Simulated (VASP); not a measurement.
A run of VASP 6.6.1 is set up as follows.

Contents of INCAR:

```
ALGO     = Normal         # electronic algorithm
EDIFF    = 1E-6           # SCF threshold, eV
ENCUT    = 400            # plane-wave cutoff, eV
GGA_COMPAT= False        
ISIF     = 2              # what is computed and relaxed
ISMEAR   = -1             # smearing method
ISPIN    = 2              # spin polarisation
ISYM     = 0            
LASPH    = True           # aspherical terms in the spheres
LCHARG   = False          # write CHGCAR
LMAXMIX  = 4              # l up to which the mixer works
LORBIT   = 11             # projections on sites
LREAL    = False          # projectors in reciprocal space
LWAVE    = False          # write WAVECAR
MAGMOM   = 1              # initial moments
NBANDS   = 14             # bands
NELM     = 200            # most SCF steps
PREC     = Accurate       # precision mode
SIGMA    = 0.01           # smearing width, eV
```

The input KPOINTS:

```
k-points
0
Gamma
  1 1 1
```

The input POSCAR:

```
Ir
1.0
   14.0000000000      0.0000000000      0.0000000000
    0.0000000000     14.4000000000      0.0000000000
    0.0000000000      0.0000000000     14.8000000000
Ir
1
Direct
    0.5000000000      0.5000000000      0.5000000000
```

Potentials or basis: VASP PAW LDA potentials, release 64 (Ir).

Launch:

```console
$ cat potpaw_LDA.64/Ir/POTCAR > POTCAR
$ mpirun -np 1 vasp_gam > vasp.out
```

Problem. Estimate the net moment.

Solution. 3.00 μB per cell.

Problem. Predict the site moments.

Solution. Ir +2.44 μB.

The LDA single point behind this needed 19 min of wall time on one MPI rank of Intel Xeon Platinum 8259CL (Skylake/Cascade Lake). The host was shared with other jobs, which can slow a run.
